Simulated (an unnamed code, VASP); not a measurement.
## Two plane-wave programs on NiO

The input INCAR:

```
SYSTEM = NiO
PREC = Accurate
ENCUT = 600
EDIFF = 1E-6
ISMEAR = 0
SIGMA = 0.05
LREAL = .False.
LASPH = .True.
NELM = 200
ALGO = Normal
ISIF = 2
LWAVE = .False.
LCHARG = .False.
ISPIN = 2
MAGMOM = -0.07 -1.82 -0.11 -0.11
LORBIT = 11
LMAXMIX = 4
LDAU = .True.
LDAUTYPE = 2
LDAUL = 2 -1
LDAUU = 5.5 0
LDAUJ = 0 0
LDAUPRINT = 1
GGA = PS
NBANDS = 28
GGA_COMPAT = .False.
```

KPOINTS

```
regular mesh
0
Gamma
  9 9 9
  0 0 0
```

The input POSCAR:

```
NiO
1.0
    0.0000000000      2.0913095100      2.0913095100
    2.0913095100      0.0000000000      2.0913095100
    4.1826190200      4.1826190200      0.0000000000
Ni O
2 2
Direct
    0.0000000000      0.0000000000      0.0000000000
    0.0000000000      0.0000000000      0.5000000000
    0.5000000000      0.5000000000      0.2500000000
    0.5000000000      0.5000000000      0.7500000000
```

Input for the unnamed code:

```yaml
crystal:
  lattice:
    - [0.0, 2.09130951, 2.09130951]
    - [2.09130951, 0.0, 2.09130951]
    - [4.18261902, 4.18261902, 0.0]
  atoms:
    - { symbol: Ni, position: [0.0, 0.0, 0.0], spin: 0.3 }
    - { symbol: O, position: [0.5, 0.5, 0.25] }
    - { symbol: Ni, position: [0.0, 0.0, 0.5], spin: -0.3 }
    - { symbol: O, position: [0.5, 0.5, 0.75] }
basis:
  ecutwfc: 420
  ecutrho_ratio: 4
kpoints:
  mp_grid: { grid: [9, 9, 9] }
hamiltonian:
  xc: pbesol
  hubbard:
    sites:
      - { site: 0, l: d, u_eff: 5.5, starting_ns: [{ spin: up, occupation_matrix: s0up }, { spin: down, occupation_matrix: s0down }] }
      - { site: 2, l: d, u_eff: 5.5, starting_ns: [{ spin: up, occupation_matrix: s2up }, { spin: down, occupation_matrix: s2down }] }
    occupation_matrices:
      s0up:
        matrix:
          - [0.02, 0.0, 0.0, 0.0, 0.0]
          - [0.0, 0.97, 0.0, 0.0, 0.0]
          - [0.0, 0.0, 0.97, 0.0, 0.0]
          - [0.0, 0.0, 0.0, 0.97, 0.0]
          - [0.0, 0.0, 0.0, 0.0, 0.97]
      s0down:
        matrix:
          - [0.73413, 0.41042, 0.0, 0.0, 0.0]
          - [0.41042, 0.25587, 0.0, 0.0, 0.0]
          - [0.0, 0.0, 0.97, 0.0, 0.0]
          - [0.0, 0.0, 0.0, 0.97, 0.0]
          - [0.0, 0.0, 0.0, 0.0, 0.97]
      s2up:
        matrix:
          - [0.97, 0.0, 0.0, 0.0, 0.0]
          - [0.0, 0.97, 0.0, 0.0, 0.0]
          - [0.0, 0.0, 0.97, 0.0, 0.0]
          - [0.0, 0.0, 0.0, 0.97, 0.0]
          - [0.0, 0.0, 0.0, 0.0, 0.02]
      s2down:
        matrix:
          - [0.97, 0.0, 0.0, 0.0, 0.0]
          - [0.0, 0.25587, -0.41042, 0.0, 0.0]
          - [0.0, -0.41042, 0.73413, 0.0, 0.0]
          - [0.0, 0.0, 0.0, 0.97, 0.0]
          - [0.0, 0.0, 0.0, 0.0, 0.97]
    ns_hold: { iters: 12 }
scf:
  occupations: { method: gaussian, width: 0.05 }
  lower_state_search: "off"
  max_iter: 150
output:
  forces: true
  stress: true
  eigenvalues: true
  populations: true
  hubbard: { sites: [{ site: 0, l: d }, { site: 2, l: d }] }
magnetization:
  spin_polarized: true
```

Alike in both runs: task single point; functional PBEsol; k mesh 9 × 9 × 9; occupations gaussian, width 0.05 eV; collinear spin; Hubbard terms Ni d U = 5.5 eV.

|  | VASP | unnamed code |
| --- | --- | --- |
| version | VASP 6.6.1 | unnamed code |
| potentials or method | VASP PAW PBE potentials, release 64 (Ni, O) | scalar-relativistic, plane waves, PAW |
| plane-wave cutoff (eV) | 600 | 420 |
| valence electrons in the cell | 32 | 48 |

|  | VASP | unnamed code | unnamed code less VASP |
| --- | --- | --- | --- |
| gap on the k mesh at the Fermi level (eV) | 3.16 | 1.26 | -1.892 |
| least direct gap on the mesh (eV) | 3.58 | 1.26 | -2.318 |
| pressure (GPa) | -10.1 | -0.3 | +9.84 |
| net moment per atom (μB) | 0.00 | 0.50 | +0.500 |
| size of the moment on the site where the two differ most (μB) | 1.70 | 0.06 | -1.636 |

The net moments are unlike, so the other rows may belong to different states. VASP's potentials were made for PBE, not for PBEsol. Site moments also hang on the region over which each program counts them. The programs project onto different local orbitals, so the same U acts differently, and such runs can settle in different states. VASP's potentials hold 32 valence electrons a cell and the unnamed code's 48, so a difference there can come from the potentials and not from the codes. The unnamed code's warnings: seeded moment not kept, specified occupation not kept, symmetry narrowed by occupation matrices.

How long it took:

|  | unnamed code | VASP |
| --- | --- | --- |
| wall time | 220 s | not given |
| run on | 2 threads | 1 core |
| processor | Arm Neoverse V2 | virtual AMD Turin |
| launch command | `dft run input.yaml --threads 2 --pin off --max-ram 3072MiB --backend cpu --events-out ev --progress --plain --runs-dir out` | `mpirun -np 1 vasp_std > vasp.out` |

Each run was timed once on a shared host, so it is rough. A time includes anything else that the run computed. The unnamed code was a development build.
